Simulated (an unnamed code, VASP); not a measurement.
## WCl4F2: VASP beside the unnamed code

```
W Cl F
1.0
     5.74568    0.00000    0.00000
     2.87284    4.97591    0.00000
     2.87284    1.65864    5.20237
W Cl F
1 4 2
Direct
  0.00000 0.00000 0.00000
  0.41300 0.74700 0.76000
  0.92000 0.58700 0.24000
  0.08000 0.41300 0.76000
  0.74700 0.08000 0.76000
  0.66100 0.20700 0.19800
  0.20700 0.93400 0.19800
```

Alike in both runs: task relaxation of cell and atoms; functional PBE; k mesh 3 × 3 × 3; occupations gaussian, width 0.15 eV; no spin polarisation.

|  | VASP | unnamed code |
| --- | --- | --- |
| version | VASP 6.6.1 | unnamed code |
| potentials or method | VASP PAW PBE potentials, release 64 (W_sv, Cl, F), cutoff 600 eV | scalar-relativistic, plane waves, PAW |
| valence electrons in the cell | 56 | 56 |

```csv
,VASP,unnamed code,unnamed code less VASP
"gap on the k mesh at the Fermi level, each at its own relaxed structure (eV)",2.27,2.31,+0.037
relaxed volume (Å³/atom),28.45,29.45,+0.993
relaxed cell length with the largest relative difference (Å),6.348,6.482,+0.1345
```

The k mesh is coarse, so the values compare programs but aren't converged. Neither program's run includes spin-orbit coupling. Noted on VASP's run: the volume moved by over 15 %.

How long it took:

- unnamed code: 22 s of wall time on 1 thread of an AMD EPYC 9R45 (Zen 5), started by `dft run input.yaml --threads 1 --pin off --max-ram 2560MiB --backend cpu --events-out ev --progress --plain --runs-dir out`.

Each run was timed once on a host shared with other jobs, which can slow it. The unnamed code's time covers its whole relaxation, of 9 steps. The unnamed code was a development build. These times show the scale of the cost.
